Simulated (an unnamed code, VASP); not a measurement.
**One calculation of WS2, two programs**

```
CELL_PARAMETERS angstrom
3.24026 0.00000 0.00000
-1.62013 2.72441 0.00000
0.00000 0.00000 23.56746
ATOMIC_POSITIONS crystal
W 0.33333 0.66667 0.63458
W 0.66667 0.33333 0.36542
S 0.33333 0.66667 0.29895
S 0.66667 0.33333 0.56805
S 0.33333 0.66667 0.43195
S 0.66667 0.33333 0.70105
```

Change from the starting cell: strain +0.0300 x Voigt [1, 0, 0, 0, 0, 0], atoms carried along.

Alike in both runs: task single point; functional PBEsol; k mesh 12 × 12 × 2; occupations gaussian, width 0.05 eV; no spin polarisation.

```csv
,VASP,unnamed code
version,VASP 6.6.1,unnamed code
potentials or method,"VASP PAW PBE potentials, release 64 (W_sv, S)","scalar-relativistic, plane waves, PAW"
plane-wave cutoff (eV),520,420
valence electrons in the cell,52,52
```

```tsv
	VASP	unnamed code	unnamed code less VASP
gap on the k mesh at the Fermi level (eV)	1.41	1.39	-0.016
least direct gap on the mesh (eV)	1.74	1.74	-0.004
rms of the force components (eV/Å)	0.167	0.176	+0.0083
```

VASP's potentials were made for PBE, not for PBEsol. Atom by atom the forces differ by 0.010 eV/Å (rms over components). The functional is the same, so the differences come from potentials, cutoffs and numerics. The unnamed code's warnings: xc potential rough in thin density.

Spin-orbit coupling is off throughout.

Time and hardware:

- unnamed code: 28 s of wall time on 1 thread of an Intel Xeon Platinum 8488C (Sapphire Rapids), started by `dft run input.yaml --threads 1 --pin off --max-ram 2560MiB --backend cpu --events-out ev --progress --plain --runs-dir out`.

Each run was timed once on a host shared with other jobs, which can slow it. A time includes anything else that the run computed. The unnamed code was a development build. These times show the scale of the cost.
